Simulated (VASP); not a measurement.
# BeTe (R3m) in VASP: a series of runs

BeTe is run at these levels: PBE; tasks: single point.

Program: VASP 6.6.1. These are calculated values, not measurements. Logs are shortened: lines on timing, memory, paths and dates and some standing lists are left out, and cuts for length are marked.

## (1) The cell of the first run

The structure is trigonal, space group R3m (No. 160). The conventional cell has a = 3.840 Å, b = 3.840 Å, c = 9.953 Å, α = 90.00°, β = 90.00°, γ = 120.00°. Be (site symmetry 3m) has 4 Te at 2.38 to 2.44 Å within 3.1 Å. Te (site symmetry 3m) has 4 Be at 2.38 to 2.44 Å within 3.1 Å.

## (2) Single point, PBE (epitaxial 111 strain -4.0%)

Input file INCAR:

```
ALGO     = Normal         # electronic algorithm
EDIFF    = 1E-6           # SCF threshold, eV
ENCUT    = 520            # plane-wave cutoff, eV
GGA      = PE             # functional
ISIF     = 2              # what is computed and relaxed
ISMEAR   = 0              # smearing method
LASPH    = T              # aspherical terms in the spheres
LCHARG   = F              # write CHGCAR
LREAL    = F              # projectors in reciprocal space
LWAVE    = F              # write WAVECAR
NBANDS   = 11             # bands
NELM     = 100            # most SCF steps
PREC     = Accurate       # precision mode
SIGMA    = 0.01           # smearing width, eV
```

Input file KPOINTS:

```
k-points
0
Gamma
  4 4 4
```

Input file POSCAR:

```
BeTe
1.0
    0.1051982663      2.8206769467      2.8206769467
    2.8206769467      0.1051982663      2.8206769467
    2.8206769467      2.8206769467      0.1051982663
Be Te
1 1
Direct
    0.0023134397      0.0023134397      0.0023134397
    0.2476865603      0.2476865603      0.2476865603
```

Potentials or basis: VASP PAW PBE potentials, release 64 (Be, Te).

On the command line:

```sh
$ cat potpaw_PBE.64/Be/POTCAR potpaw_PBE.64/Te/POTCAR > POTCAR
$ mpirun -np 1 vasp_std > vasp.out
```

OUTCAR:

```text
EDIFF = 1E-6
   ENCUT = 520
   GGA = PE
   ISIF = 2
   ISMEAR = 0
   LASPH = T
   LREAL = F
   NELM = 100
   PREC = Accurate

 ion  position               nearest neighbor table
   1  0.002  0.002  0.002-   2 2.38   2 2.38   2 2.38   2 2.44
   2  0.248  0.248  0.248-   1 2.38   1 2.38   1 2.38   1 2.44

  LATTYP: Found a trigonal (rhomboedric) cell.
 ALAT       =     3.9904264873
 COS(alpha) =     0.5369219820

  Lattice vectors:

 A1 = (   0.1051982663,   2.8206769467,   2.8206769467)
 A2 = (   2.8206769467,   0.1051982663,   2.8206769467)
 A3 = (   2.8206769467,   2.8206769467,   0.1051982663)

Analysis of symmetry for initial positions (statically):
=====================================================================
 Subroutine PRICEL returns:
 Original cell was already a primitive cell.

 Routine SETGRP: Setting up the symmetry group for a
 trigonal (rhombohedral) supercell.

 Subroutine GETGRP returns: Found  6 space group operations
 (whereof  6 operations were pure point group operations)
 out of a pool of 12 trial point group operations.

The static configuration has the point symmetry C_3v.

Analysis of symmetry for dynamics (positions and initial velocities):
=====================================================================
 Subroutine PRICEL returns:
 Original cell was already a primitive cell.

 Routine SETGRP: Setting up the symmetry group for a
 trigonal (rhombohedral) supercell.

 Subroutine GETGRP returns: Found  6 space group operations
 (whereof  6 operations were pure point group operations)
 out of a pool of 12 trial point group operations.

The dynamic configuration has the point symmetry C_3v.

 Subroutine INISYM returns: Found  6 space group operations
 (whereof  6 operations are pure point group operations),
 and found     1 'primitive' translations

----------------------------------------------------------------------------------------

                                     Primitive cell

  volume of cell :      42.3741

  direct lattice vectors                    reciprocal lattice vectors
     0.105198266  2.820676947  2.820676947    -0.187500336  0.180758862  0.180758862
     2.820676947  0.105198266  2.820676947     0.180758862 -0.187500336  0.180758862
     2.820676947  2.820676947  0.105198266     0.180758862  0.180758862 -0.187500336

  length of vectors
     3.990426487  3.990426487  3.990426487     0.317023514  0.317023514  0.317023514

[... 75 lines left out ...]
   ISYM   =      2    0-nonsym 1-usesym 2-fastsym
   POTIM  = 0.5000    time-step for ionic-motion
   TEBEG  =    0.0;   TEEND  =   0.0 temperature during run
   PSTRESS=    0.0 pullay stress
   NELECT =       8.0000    total number of electrons
   NUPDOWN=      -1.0000    fix difference up-down
   EMIN   =  10.00;   EMAX   =-10.00  energy-range for DOS
   EFERMI =   0.00;   METHOD = LEGACY
   ISMEAR =     0;   SIGMA  =   0.01  broadening in eV -4-tet -1-fermi 0-gaus
   EFERMI_NEDOS =   21; number of points for ismear=-14 and -15
   IALGO  =     38    algorithm
   IMIX   =      4    mixing-type and parameters
     AMIX     =   0.40;   BMIX     =  1.00
     AMIX_MAG =   1.60;   BMIX_MAG =  1.00
  volume/ion in A,a.u.               =      21.19       142.98
  Fermi-wavevector in a.u.,A,eV,Ry     =   0.939157  1.774749 12.000550  0.882016
  Thomas-Fermi vector in A             =   2.066441
   LORBIT       =      0    0 simple, 1 ext, 2 COOP (PROOUT), +10 PAW based schemes
   GGA     = PE    functional components
   LHFCALC =     F    Hartree Fock is set to
   AEXX    =    0.0000 exact exchange contribution
   IVDW    =     0    specifies the selected vdW correction
   LEPSILON=     F    determine dielectric tensor
   LRPA    =     F    only Hartree local field effects (RPA)
 non-spin polarized calculation
 Gauss-broadening in eV      SIGMA  =   0.01
  energy-cutoff  :      520.00
  volume of cell :       42.37
 maximum number of plane-waves:      1153
 NGX is ok and might be reduce to    30
   NGX = 15   NGY = 15   NGZ = 15

 number of electron       8.0000000 magnetization

 Free energy of the ion-electron system (eV)
  ---------------------------------------------------
  ext. energy  EPLUGINS =         0.00000000
  ---------------------------------------------------
  free energy    TOTEN  =        -7.46294425 eV

  energy without entropy =       -7.46294425  energy(sigma->0) =       -7.46294425

 E-fermi :   5.9798     XC(G=0):  -9.2586

 val. band max:        5.9109874681   @ k =   0.0000   0.0000   0.0000
 cond. band min:       7.4695865775   @ k =   0.5000   0.5000  -0.0000
 fundamental gap:      1.5585991093
 Fermi energy:         5.9798426230

 k-point     1 :       0.0000    0.0000    0.0000
  band No.  band energies     occupation
      1      -6.9334      2.00000
      2       5.3611      2.00000
      3       5.9110      2.00000
      4       5.9110      2.00000
      5       8.6997      0.00000
      6       9.4736      0.00000
      7       9.4736      0.00000
      8      10.1695      0.00000
      9      14.1633      0.00000
     10      16.0881      0.00000
     11      16.0881      0.00000
[... 155 lines left out ...]
 k-point    13 :       0.5000    0.5000    0.5000
  band No.  band energies     occupation
      1      -5.6609      2.00000
      2      -0.2160      2.00000
      3       4.8206      2.00000
      4       4.8206      2.00000
      5       9.4280      0.00000
      6      10.5189      0.00000
      7      10.5189      0.00000
      8      13.7821      0.00000
      9      16.6760      0.00000
     10      17.2014      0.00000
     11      17.2014      0.00000

------------------------ aborting loop because EDIFF is reached ----------------------------------------

  FORCE on cell =-STRESS in cart. coord.  units (eV):
  Direction    XX          YY          ZZ          XY          YZ          ZX
  --------------------------------------------------------------------------------------
  -------------------------------------------------------------------------------------
  Total        1.4020995      1.4020995      1.4020995     -0.5802607     -0.5802607     -0.5802607
  in kB       53.0138393     53.0138393     53.0138393    -21.9398459    -21.9398459    -21.9398459
  external PRESSURE =      53.0138393 kB  Pullay stress =       0.0000000 kB

 VOLUME and BASIS-vectors are now :
 -----------------------------------------------------------------------------
  energy-cutoff  :      520.00
  volume of cell :       42.37
      direct lattice vectors                 reciprocal lattice vectors
     0.105198266  2.820676947  2.820676947    -0.187500336  0.180758862  0.180758862
     2.820676947  0.105198266  2.820676947     0.180758862 -0.187500336  0.180758862
     2.820676947  2.820676947  0.105198266     0.180758862  0.180758862 -0.187500336

 POSITION                                       TOTAL-FORCE (eV/Angst)
 -----------------------------------------------------------------------------------
      0.01329      0.01329      0.01329         0.001683      0.001683      0.001683
      1.42334      1.42334      1.42334        -0.001683     -0.001683     -0.001683
 -----------------------------------------------------------------------------------
    total drift:                               -0.000086     -0.000086     -0.000086

  FREE ENERGIE OF THE ION-ELECTRON SYSTEM (eV)
  ---------------------------------------------------
  free  energy   TOTEN  =        -7.4629442539 eV

  energy  without entropy=       -7.4629442539  energy(sigma->0) =       -7.46294425
```

stdout:

```text
POSCAR found type information on POSCAR BeTe
 POSCAR found :  2 types and       2 ions
 scaLAPACK will be used
 LDA part: xc-table for (Slater+PW92), standard interpolation
 POSCAR, INCAR and KPOINTS ok, starting setup
 FFT: planning ... GRIDC
 FFT: planning ... GRID_SOFT
 FFT: planning ... GRID
 WAVECAR not read
 entering main loop
```

Run time: 6.9 s. Hardware: 1 thread of Intel Xeon Platinum 8559C (Emerald Rapids), shared host; peak memory 0.16 GiB.

Results:

```yaml
Free_energy: -7.4629 eV
Pressure: 5.3 GPa
Band_gap_on_the_k_mesh: 1.56 eV (least direct gap 2.79 eV)
```

Forces in eV/Å, atoms in the order of the input:
```
Be   0.002  0.002  0.002
Te  -0.002 -0.002 -0.002
```

Stress tensor (GPa, compression positive):
```
 5.30 -2.19 -2.19
-2.19  5.30 -2.19
-2.19 -2.19  5.30
```

Caveat: the k points lie up to 0.50 Å⁻¹ apart; the cell differs from its parent crystal (epitaxial 111 strain -4.0%); spin-orbit coupling is left out, which moves the levels of the heavy elements. A k mesh can miss the band edges.

## (3) Single point, PBE (epitaxial 111 strain -4.0%)

Input file INCAR:

```
ALGO = Normal ; EDIFF = 1E-6
ENCUT = 520 ; GGA = PE
ISIF = 2 ; ISMEAR = -1
LASPH = T ; LCHARG = T
LELF = T ; LREAL = F
LVHAR = T ; LWAVE = F
NBANDS = 11 ; NELM = 60
PREC = Accurate ; SIGMA = 0.02
```

Input file KPOINTS:

```
k-points
0
Gamma
  8 8 8
```

POSCAR is that of step 2.

Potentials or basis: VASP PAW PBE potentials, release 64 (Be, Te).

On the command line:

```sh
$ cat potpaw_PBE.64/Be/POTCAR potpaw_PBE.64/Te/POTCAR > POTCAR
$ mpirun -np 1 vasp_std > vasp.out
```

Run time: 16 s. Hardware: 1 thread of Intel Xeon Platinum 8559C (Emerald Rapids), shared host; peak memory 0.18 GiB.

It converged, with:

* Free energy: -7.5492 eV
* Pressure: 4.8 GPa
* Largest force: 0.021 eV/Å
* Band gap on the k mesh: 1.57 eV (least direct gap 2.80 eV)

Forces on the atoms (eV/Å):
```
Be   0.012  0.012  0.012
Te  -0.012 -0.012 -0.012
```

Stress tensor (GPa, compression positive):
```
 4.78 -2.17 -2.17
-2.17  4.78 -2.17
-2.17 -2.17  4.78
```

Levels at points of the mesh, in eV from the valence-band top:
| k point | band 1 | band 2 | band 3 | band 4 | band 5 | band 6 | band 7 | band 8 | band 9 |
| --- | --- | --- | --- | --- | --- | --- | --- | --- | --- |
| (0.00, 0.00, 0.00) | -12.85 | -0.55 | 0.00 | 0.00 | 2.80 | 3.58 | 3.58 | 4.26 | 8.26 |
| (0.50, 0.00, 0.00) | -11.28 | -6.06 | -1.61 | -1.38 | 2.85 | 4.20 | 4.44 | 7.52 | 10.38 |
| (0.50, 0.50, 0.00) | -10.81 | -5.59 | -3.24 | -2.79 | 1.57 | 2.50 | 9.68 | 9.77 | 11.77 |
| (0.50, 0.50, 0.50) | -11.58 | -6.12 | -1.09 | -1.09 | 3.52 | 4.62 | 4.62 | 7.88 | 10.77 |

Caveat: the cell differs from its parent crystal (epitaxial 111 strain -4.0%); the cell stands under pressure; spin-orbit coupling is left out, which moves the levels of the heavy elements.
